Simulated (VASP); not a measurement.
# InO2 (P4/mmm) in VASP: single point with PBE

Aim: the single point of InO2 with PBE.

All numbers are computed with VASP 6.6.1; they aren't measurements. Logs are shortened: lines on timing, memory, paths and dates and some standing lists are left out, and cuts for length are marked.

**1. The cell of the first run**

It takes space group P4/mmm (No. 123, tetragonal). Conventional cell: a = 3.612 Å, b = 3.612 Å, c = 3.722 Å, α = 90.00°, β = 90.00°, γ = 90.00°. In (site symmetry 4/mmm) has 4 O at 1.81 Å within 2.4 Å. Within 2.4 Å of O (site symmetry mmm) lie 2 In at 1.81 Å.

The cell was generated, and may not be a known phase.

**2. Single point, PBE, collinear spin, ferromagnetic start**

Contents of INCAR:

```
ALGO     = Normal         # electronic algorithm
EDIFF    = 1E-6           # SCF threshold, eV
ENCUT    = 600            # plane-wave cutoff, eV
GGA      = PE             # functional
GGA_COMPAT= False        
ISIF     = 2              # what is computed and relaxed
ISMEAR   = 0              # smearing method
ISPIN    = 2              # spin polarisation
LASPH    = True           # aspherical terms in the spheres
LCHARG   = True           # write CHGCAR
LELF     = True           # ELF
LORBIT   = 11             # projections on sites
LREAL    = False          # projectors in reciprocal space
LVHAR    = True         
LWAVE    = False          # write WAVECAR
MAGMOM   = 0 1 1          # initial moments
NBANDS   = 24             # bands
NELM     = 200            # most SCF steps
PREC     = Accurate       # precision mode
SIGMA    = 0.1            # smearing width, eV
```

Contents of KPOINTS:

```
k-points
0
Gamma
  6 6 6
```

Contents of POSCAR:

```
InO2
1.0
    3.6118092400      0.0000000000      0.0000000000
    0.0000000000      3.6118092400      0.0000000000
    0.0000000000      0.0000000000      3.7224409400
In O
1 2
Direct
    0.0000000000      0.0000000000      0.5000000000
    0.0000000000      0.5000000000      0.5000000000
    0.5000000000      0.0000000000      0.5000000000
```

Potentials or basis: VASP PAW PBE potentials, release 64 (In_d, O).

The run is started by

```console
> cat potpaw_PBE.64/In_d/POTCAR potpaw_PBE.64/O/POTCAR > POTCAR
> mpirun -np 1 vasp_std > vasp.out
```

OUTCAR:

```text
EDIFF = 1E-6
   ENCUT = 600
   GGA = PE
   ISIF = 2
   ISMEAR = 0
   ISPIN = 2
   LASPH = True
   LORBIT = 11
   LREAL = False
   NELM = 200
   PREC = Accurate

 ion  position               nearest neighbor table
   1  0.000  0.000  0.500-   2 1.81   3 1.81   2 1.81   3 1.81
   2  0.000  0.500  0.500-   1 1.81   1 1.81
   3  0.500  0.000  0.500-   1 1.81   1 1.81

  LATTYP: Found a simple tetragonal cell.
 ALAT       =     3.6118092400
 C/A-ratio  =     1.0306305490

  Lattice vectors:

 A1 = (   3.6118092400,   0.0000000000,   0.0000000000)
 A2 = (   0.0000000000,   3.6118092400,   0.0000000000)
 A3 = (   0.0000000000,   0.0000000000,   3.7224409400)

Analysis of symmetry for initial positions (statically):
=====================================================================
 Subroutine PRICEL returns:
 Original cell was already a primitive cell.

 Routine SETGRP: Setting up the symmetry group for a
 simple tetragonal supercell.

 Subroutine GETGRP returns: Found 16 space group operations
 (whereof 16 operations were pure point group operations)
 out of a pool of 16 trial point group operations.

The static configuration has the point symmetry D_4h.

Analysis of symmetry for dynamics (positions and initial velocities):
=====================================================================
 Subroutine PRICEL returns:
 Original cell was already a primitive cell.

 Routine SETGRP: Setting up the symmetry group for a
 simple tetragonal supercell.

 Subroutine GETGRP returns: Found 16 space group operations
 (whereof 16 operations were pure point group operations)
 out of a pool of 16 trial point group operations.

The dynamic configuration has the point symmetry D_4h.

Analysis of structural, dynamic, and magnetic symmetry:
=====================================================================
 Subroutine PRICEL returns:
 Original cell was already a primitive cell.

 Routine SETGRP: Setting up the symmetry group for a
 simple tetragonal supercell.

 Subroutine GETGRP returns: Found 16 space group operations
 (whereof 16 operations were pure point group operations)
 out of a pool of 16 trial point group operations.

The overall configuration has the point symmetry D_4h.

 Subroutine INISYM returns: Found 16 space group operations
 (whereof 16 operations are pure point group operations),
 and found     1 'primitive' translations

----------------------------------------------------------------------------------------

                                     Primitive cell

  volume of cell :      48.5599

  direct lattice vectors                    reciprocal lattice vectors
     3.611809240  0.000000000  0.000000000     0.276869550  0.000000000  0.000000000
     0.000000000  3.611809240  0.000000000     0.000000000  0.276869550  0.000000000
     0.000000000  0.000000000  3.722440940     0.000000000  0.000000000  0.268640931

  length of vectors
     3.611809240  3.611809240  3.722440940     0.276869550  0.276869550  0.268640931

  position of ions in fractional coordinates (direct lattice)
     0.000000000  0.000000000  0.500000000
     0.000000000  0.500000000  0.500000000
     0.500000000  0.000000000  0.500000000

  ion indices of the primitive-cell ions
   primitive index   ion index
                 1           1
                 2           2
                 3           3

----------------------------------------------------------------------------------------

 KPOINTS: k-points

Automatic generation of k-mesh.
 Grid dimensions read from file:
 generate k-points for:    6    6    6

 Generating k-lattice:

  Cartesian coordinates                     Fractional coordinates (reciprocal lattice)
     0.046144925  0.000000000  0.000000000     0.166666667  0.000000000  0.000000000
     0.000000000  0.046144925  0.000000000     0.000000000  0.166666667  0.000000000
     0.000000000  0.000000000  0.044773489     0.000000000  0.000000000  0.166666667

  Length of vectors
     0.046144925  0.046144925  0.044773489

  Shift w.r.t. Gamma in fractional coordinates (k-lattice)
     0.000000000  0.000000000  0.000000000

 Subroutine IBZKPT returns following result:
 ===========================================

 Found     40 irreducible k-points:

 Following reciprocal coordinates:
            Coordinates               Weight
  0.000000  0.000000  0.000000      1.000000
  0.166667  0.000000  0.000000      4.000000
  0.333333  0.000000  0.000000      4.000000
  0.500000  0.000000  0.000000      2.000000
  0.166667  0.166667  0.000000      4.000000
  0.333333  0.166667  0.000000      8.000000
[... 16 lines left out ...]
  0.333333  0.000000  0.333333      8.000000
  0.500000  0.000000  0.333333      4.000000
 [... further k-points ...]
   k-points           NKPTS =     40   k-points in BZ     NKDIM =     40   number of bands    NBANDS=     24
   number of dos      NEDOS =    301   number of ions     NIONS =      3
   total plane-waves  NPLWV =  27000
   dimension x,y,z NGX =    30 NGY =   30 NGZ =   30
   dimension x,y,z NGXF=    60 NGYF=   60 NGZF=   60
   ions per type =               1   2
   NGX,Y,Z   is equivalent  to a cutoff of  13.81, 13.81, 13.40 a.u.
   NGXF,Y,Z  is equivalent  to a cutoff of  27.62, 27.62, 26.80 a.u.
 SYSTEM =  unknown system
   PREC   = accura    normal or accurate (medium, high low for compatibility)
   ISTART =      0    job   : 0-new  1-cont  2-samecut
   ICHARG =      2    charge: 1-file 2-atom 10-const
   ISPIN  =      2    spin polarized calculation?
   LNONCOLLINEAR =      F non collinear calculations
   LSORBIT =      F    spin-orbit coupling
   LASPH  =      T    aspherical Exc in radial PAW
   ENCUT  =  600.0 eV  44.10 Ry    6.64 a.u.   7.21  7.21  7.43*2*pi/ulx,y,z
   NELM   =    200;   NELMIN=  2; NELMDL= -5     # of ELM steps
   EDIFF  = 0.1E-05   stopping-criterion for ELM
   LREAL  =      F    real-space projection
   EDIFFG = 0.1E-04   stopping-criterion for IOM
   NSW    =      0    number of steps for IOM
   IBRION =     -1    ionic relax: 0-MD 1-quasi-New 2-CG
   NFREE  =      0    steps in history (QN), initial steepest desc. (CG)
   ISIF   =      2    stress and relaxation
   ISYM   =      2    0-nonsym 1-usesym 2-fastsym
   POTIM  = 0.5000    time-step for ionic-motion
   TEBEG  =    0.0;   TEEND  =   0.0 temperature during run
   PSTRESS=    0.0 pullay stress
   NELECT =      25.0000    total number of electrons
   NUPDOWN=      -1.0000    fix difference up-down
   EMIN   =  10.00;   EMAX   =-10.00  energy-range for DOS
   EFERMI =   0.00;   METHOD = LEGACY
   ISMEAR =     0;   SIGMA  =   0.10  broadening in eV -4-tet -1-fermi 0-gaus
   EFERMI_NEDOS =   21; number of points for ismear=-14 and -15
   IALGO  =     38    algorithm
   IMIX   =      4    mixing-type and parameters
     AMIX     =   0.40;   BMIX     =  1.00
     AMIX_MAG =   1.60;   BMIX_MAG =  1.00
  volume/ion in A,a.u.               =      16.19       109.23
  Fermi-wavevector in a.u.,A,eV,Ry     =   1.312086  2.479483 23.423384  1.721570
  Thomas-Fermi vector in A             =   2.442503
   LORBIT       =     11    0 simple, 1 ext, 2 COOP (PROOUT), +10 PAW based schemes
   GGA     = PE    functional components
   LHFCALC =     F    Hartree Fock is set to
   AEXX    =    0.0000 exact exchange contribution
   IVDW    =     0    specifies the selected vdW correction
   LEPSILON=     F    determine dielectric tensor
   LRPA    =     F    only Hartree local field effects (RPA)
 spin polarized calculation
 Gauss-broadening in eV      SIGMA  =   0.10
  energy-cutoff  :      600.00
  volume of cell :       48.56
 maximum number of plane-waves:      1640
 NGX is ok and might be reduce to    30

 number of electron      24.9999990 magnetization       0.2256071

 Free energy of the ion-electron system (eV)
  ---------------------------------------------------
  ext. energy  EPLUGINS =         0.00000000
  ---------------------------------------------------
  free energy    TOTEN  =       -11.21228197 eV

  energy without entropy =      -11.20329165  energy(sigma->0) =      -11.20778681

 E-fermi :   2.2584     XC(G=0):  -9.0123

 val. band max:        2.1105288765   @ k =   0.5000   0.1667   0.5000
 cond. band min:       2.2591040146   @ k =   0.3333   0.1667   0.0000
 fundamental gap:      0.1485751381
 Fermi energy:         2.2583528066

 spin component 1

 k-point     1 :       0.0000    0.0000    0.0000
  band No.  band energies     occupation
      1     -17.1283      1.00000
      2     -16.7561      1.00000
      3     -10.4321      1.00000
      4     -10.4321      1.00000
      5     -10.2327      1.00000
      6      -9.9406      1.00000
[... 16 lines left out ...]
     23      21.8347      0.00000
     24      22.8726      0.00000

 k-point     2 :       0.1667    0.0000    0.0000
  band No.  band energies     occupation
      1     -16.9975      1.00000
      2     -16.5651      1.00000
      3     -10.4940      1.00000
      4     -10.4309      1.00000
      5     -10.2964      1.00000
      6     -10.0895      1.00000
[... 16 lines left out ...]
     23      21.4975      0.00000
     24      23.8413      0.00000
[... 565 lines left out ...]
     23      21.9254      0.00000
     24      23.4239      0.00000

 k-point    24 :       0.5000    0.0000    0.3333
  band No.  band energies     occupation
      1     -16.8755      1.00000
      2     -15.1299      1.00000
      3     -11.8461      1.00000
      4     -10.7139      1.00000
      5     -10.4739      1.00000
      6     -10.4515      1.00000
[... 16 lines left out ...]
     23      22.5744      0.00000
     24      23.5395      0.00000

 [... further k-points ...]

 spin component 2

 k-point     1 :       0.0000    0.0000    0.0000
  band No.  band energies     occupation
      1     -16.9899      1.00000
      2     -16.6322      1.00000
      3     -10.4286      1.00000
      4     -10.4286      1.00000
      5     -10.2278      1.00000
      6      -9.9254      1.00000
[... 16 lines left out ...]
     23      21.8582      0.00000
     24      22.8911      0.00000

 k-point     2 :       0.1667    0.0000    0.0000
  band No.  band energies     occupation
      1     -16.8608      1.00000
      2     -16.4364      1.00000
      3     -10.4900      1.00000
      4     -10.4273      1.00000
      5     -10.2896      1.00000
      6     -10.0706      1.00000
[... 16 lines left out ...]
     23      21.5082      0.00000
     24      23.8783      0.00000
[... 565 lines left out ...]
     23      21.9489      0.00000
     24      23.4918      0.00000

 k-point    24 :       0.5000    0.0000    0.3333
  band No.  band energies     occupation
      1     -16.7440      1.00000
      2     -14.9618      1.00000
      3     -11.8144      1.00000
      4     -10.7087      1.00000
      5     -10.4620      1.00000
      6     -10.4481      1.00000
[... 16 lines left out ...]
     23      22.5926      0.00000
     24      23.6226      0.00000

 [... further k-points ...]

------------------------ aborting loop because EDIFF is reached ----------------------------------------

  FORCE on cell =-STRESS in cart. coord.  units (eV):
  Direction    XX          YY          ZZ          XY          YZ          ZX
  --------------------------------------------------------------------------------------
  -------------------------------------------------------------------------------------
  Total       21.4041020     21.4041020      0.8056239      0.0000000      0.0000000      0.0000000
  in kB      706.2039927    706.2039927     26.5806445      0.0000000      0.0000000      0.0000000
  external PRESSURE =     479.6628767 kB  Pullay stress =       0.0000000 kB

 VOLUME and BASIS-vectors are now :
 -----------------------------------------------------------------------------
  energy-cutoff  :      600.00
  volume of cell :       48.56
      direct lattice vectors                 reciprocal lattice vectors
     3.611809240  0.000000000  0.000000000     0.276869550  0.000000000  0.000000000
     0.000000000  3.611809240  0.000000000     0.000000000  0.276869550  0.000000000
     0.000000000  0.000000000  3.722440940     0.000000000  0.000000000  0.268640931

 POSITION                                       TOTAL-FORCE (eV/Angst)
 -----------------------------------------------------------------------------------
      0.00000      0.00000      1.86122         0.000000      0.000000      0.000000
      0.00000      1.80590      1.86122         0.000000      0.000000      0.000000
      1.80590      0.00000      1.86122         0.000000      0.000000      0.000000
 -----------------------------------------------------------------------------------
    total drift:                                0.000000      0.000000      0.000000

  FREE ENERGIE OF THE ION-ELECTRON SYSTEM (eV)
  ---------------------------------------------------
  free  energy   TOTEN  =       -11.2122819702 eV

  energy  without entropy=      -11.2032916531  energy(sigma->0) =      -11.20778681

 total charge

# of ion       s       p       d       tot
------------------------------------------
    1        0.855   1.175  10.246  12.276
    2        1.583   3.505   0.000   5.088
    3        1.583   3.505   0.000   5.088
--------------------------------------------------
tot          4.022   8.185  10.246  22.452

 magnetization (x)

# of ion       s       p       d       tot
------------------------------------------
    1       -0.002   0.001   0.012   0.012
    2        0.002   0.093   0.000   0.095
    3        0.002   0.093   0.000   0.095
--------------------------------------------------
tot          0.002   0.187   0.012   0.202
```

It took 2 min on 1 thread of Intel Xeon 8481C, shared host; peak memory 0.24 GiB.

What came out:

| Item | Value |
| --- | --- |
| Free energy | -11.2123 eV |
| Pressure | 48.0 GPa |
| Net moment | 0.23 μB per cell |
| Site moments | In +0.01; O +0.10 μB |
| Valence electrons inside the program's atomic spheres | In 12.28; O 5.09 |

Levels at points of the mesh, in eV from the Fermi level:
Spin up:
| k point | band 10 | band 11 | band 12 | band 13 | band 14 | band 15 | band 16 | band 17 |
| --- | --- | --- | --- | --- | --- | --- | --- | --- |
| (0.00, 0.00, 0.00) | -2.83 | -0.95 | -0.95 | -0.95 | 2.51 | 9.42 | 11.77 | 13.50 |
| (0.50, 0.00, 0.00) | -2.10 | -1.94 | -0.83 | -0.80 | 5.85 | 7.44 | 10.18 | 13.70 |
| (0.50, 0.50, 0.00) | -0.76 | -0.76 | 0.45 | 2.38 | 7.70 | 8.49 | 8.68 | 8.68 |
| (0.00, 0.00, 0.50) | -4.10 | -1.26 | -0.92 | -0.92 | 5.38 | 6.40 | 12.57 | 12.96 |
| (0.50, 0.00, 0.50) | -2.30 | -1.98 | -1.40 | -0.76 | 4.71 | 9.08 | 10.17 | 13.36 |
| (0.50, 0.50, 0.50) | -1.24 | -1.24 | 0.46 | 2.39 | 3.27 | 9.38 | 12.00 | 12.00 |
Spin down:
| k point | band 9 | band 10 | band 11 | band 12 | band 13 | band 14 | band 15 | band 16 | band 17 | band 18 |
| --- | --- | --- | --- | --- | --- | --- | --- | --- | --- | --- |
| (0.00, 0.00, 0.00) | -4.81 | -2.77 | -0.88 | -0.68 | -0.68 | 2.54 | 9.44 | 11.79 | 13.53 | 13.53 |
| (0.50, 0.00, 0.00) | -2.62 | -1.87 | -1.85 | -0.75 | -0.53 | 5.90 | 7.49 | 10.19 | 13.72 | 14.40 |
| (0.50, 0.50, 0.00) | -2.28 | -0.69 | -0.69 | 0.78 | 2.51 | 7.74 | 8.49 | 8.70 | 8.70 | 11.31 |
| (0.00, 0.00, 0.50) | -4.73 | -4.05 | -1.19 | -0.65 | -0.65 | 5.42 | 6.44 | 12.61 | 12.97 | 13.24 |
| (0.50, 0.00, 0.50) | -2.79 | -2.21 | -1.72 | -1.33 | -0.48 | 4.73 | 9.10 | 10.25 | 13.46 | 15.27 |
| (0.50, 0.50, 0.50) | -2.14 | -1.18 | -1.18 | 0.79 | 2.52 | 3.26 | 9.40 | 12.02 | 12.02 | 12.45 |

Caveat: the stress differs along the axes, from 3 to 71 GPa; a moment this small can come from the mesh or the smearing; spin-orbit coupling is left out, which moves the levels of the heavy elements.
